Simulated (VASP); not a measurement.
A run of VASP 6.6.1:

File INCAR:

```
SYSTEM = SiAs5
PREC = Accurate
ENCUT = 500
EDIFF = 1E-7
ISMEAR = 0
SIGMA = 0.1
LREAL = .FALSE.
LASPH = .TRUE.
NELM = 120
ALGO = Normal
ISIF = 3
LWAVE = .FALSE.
LCHARG = .FALSE.
GGA = PE
IBRION = 2
NSW = 100
EDIFFG = -0.01
GGA_COMPAT = .FALSE.
NELMIN = 4
```

The input KPOINTS:

```
Automatic mesh
0
G
  8 8 8
  0 0 0
```

File POSCAR:

```
SiAs5
1.0
    0.0000000000      3.9080758524      3.9080758524
    3.9080758524      0.0000000000      3.9080758524
    3.9080758524      3.9080758524      0.0000000000
Si As
1 5
Direct
    0.0000000000      0.0000000000      0.0000000000
    0.6253946968      0.6253946968      0.6253946968
    0.1238159096      0.6253946968      0.6253946968
    0.6253946968      0.6253946968      0.1238159096
    0.6253946968      0.1238159096      0.6253946968
    0.2500000000      0.2500000000      0.2500000000
```

Potentials or basis: VASP PAW PBE potentials, release 64 (Si, As).

Command:

```bash
$ cat potpaw_PBE.64/Si/POTCAR potpaw_PBE.64/As/POTCAR > POTCAR
$ mpirun -np 1 vasp_std > vasp.out
```

Hardware: 1 thread of Intel Xeon 8481C, on a shared host.

Task: How long does it take, and how much memory?

Result: Wall time 3.9 min on 1 thread of Intel Xeon 8481C, with other jobs on the host, peak memory 0.27 GiB. Counts: scf iterations 42, k points 29, ion steps 5.
